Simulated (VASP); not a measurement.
Runs of VASP 6.6.1 on FeCo. The structure is that of space group Pm-3m (No. 221), or close to it. The cells are those of the table. 

```tsv
task	level	cell	k mesh	cutoff (eV)	smearing	purpose	further INCAR settings	passes	gap on the mesh (eV)	pressure (GPa)	moment (μB)	V0 of scaled cells (Å³/atom)	relaxed volume (Å³/atom)	B0 (GPa)
equation of state	PBE+TS	a = 2.857 Å, 2 atoms	18 × 18 × 18	710	gaussian 0.04 eV	equation of state	ALGO = Normal; EDIFF = 1e-07; NSW = 0	-	-	-	-	10.86	-	232
relaxation of cell and atoms	RPBE	relaxed from a = 2.885 Å, 2 atoms	13 × 13 × 13	710	gaussian 0.04 eV	cell	ALGO = Normal; EDIFF = 1e-07	3	none	0.0	(a)	-	11.84	-
equation of state	PBE+TS	a = 2.857 Å, 2 atoms	13 × 13 × 13	350	gaussian 0.07 eV	equation of state	ALGO = Normal; EDIFF = 1e-07; NSW = 0	-	-	-	-	10.85	-	232
relaxation of cell and atoms	RPBE	relaxed from a = 2.885 Å, 2 atoms	10 × 10 × 10	400	gaussian 0.07 eV	cell	ALGO = Normal; EDIFF = 1e-06	2	none	0.0	(b)	-	11.82	-
```

Alike in all rows: potentials or basis VASP PAW PBE potentials, release 64 (Co, Fe); spin collinear, ferromagnetic start.

Question: Fill in the values left out.

Answer: (a) 4.58; (b) 4.62.

Caveats: the PAW data sets were made with another functional, which shifts forces and pressure a little (at least some runs).

A gap of «none» marks levels without a gap at the run's occupations.

Time and hardware: 4 timed runs behind this (inputs of 2 atoms) took 63 s to 4.7 min of wall time each, on 2 to 4 MPI ranks of Intel Xeon Platinum 8259CL (Skylake/Cascade Lake) or Intel Xeon Platinum 8488C (Sapphire Rapids). Launch command of the longest: `mpirun -np 4 vasp_std > vasp.out`. The hosts were shared, so the times are rough.
